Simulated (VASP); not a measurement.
SiO2, 12 atoms in the cell. It takes space group P6_322 (No. 182, hexagonal). The conventional cell has a = 5.069 Å, b = 5.069 Å, c = 8.558 Å, α = 90.00°, β = 90.00°, γ = 120.00°. Si (site symmetry 3) has 4 O at 1.60 to 1.61 Å within 2.1 Å. Within 2.1 Å of O (site symmetry 2) lie 2 Si at 1.61 Å. O (site symmetry 32) has 2 Si at 1.60 Å within 2.1 Å. 

```yaml
Program: VASP 6.6.1
Task: relaxation of cell and atoms
Functional: PBE
Potentials_or_basis: VASP PAW PBE potentials, release 64 (Si, O)
Cutoff: 600 eV
k_mesh: 6 × 6 × 4
Occupations: gaussian, width 0.02 eV
Spin: no spin polarisation
Dipole_correction: no
Further_INCAR_settings: ALGO = Normal; EDIFF = 1e-06; IBRION = 2; EDIFFG = -0.005; NSW = 100; ISIF = 3
```

Potentials or basis: VASP PAW PBE potentials, release 64 (Si, O).

Run with:

```console
$ cat potpaw_PBE.64/Si/POTCAR potpaw_PBE.64/O/POTCAR > POTCAR
$ mpirun -np 1 vasp_std > vasp.out
```

Hardware: 1 thread of Intel Xeon 8259CL (shared host).

Question: How long does it take, and how much memory?

Answer: Run time: 26 min on 1 thread of Intel Xeon 8259CL (shared host), peak memory 0.41 GiB. Counts: scf iterations 99, k points 21, ion steps 19.
